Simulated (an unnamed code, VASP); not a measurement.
KBr: VASP beside the unnamed code

```
CELL_PARAMETERS angstrom
0.00000 3.13218 3.34995
3.13218 0.00000 3.34995
3.13218 3.13218 0.00000
ATOMIC_POSITIONS crystal
K 0.00000 0.00000 0.00000
Br 0.50000 0.50000 0.50000
```

Change from the starting cell: epitaxial_xy strain -5.2%.

Alike in both runs: task single point; functional HSE06; k mesh 4 × 4 × 4; no spin polarisation.

|  | VASP | unnamed code |
| --- | --- | --- |
| version | VASP 6.6.1 | unnamed code |
| potentials or method | VASP PAW PBE potentials, release 64 (K_sv, Br) | plane waves, PAW |
| plane-wave cutoff (eV) | 520 | 420 |
| occupations | gaussian, width 0.01 eV | fixed |
| valence electrons in the cell | 16 | 16 |

```tsv
	VASP	unnamed code	unnamed code less VASP
gap on the k mesh at the Fermi level (eV)	5.83	5.84	+0.005
pressure (GPa)	2.6	2.5	-0.05
traceless stress, the component that is largest in VASP (GPa)	-2.08	-2.05	+0.030
```

The unnamed code's warnings: stress exchange threshold loose, stress scf threshold loose.

The k mesh is coarse, so the values compare programs but aren't converged.
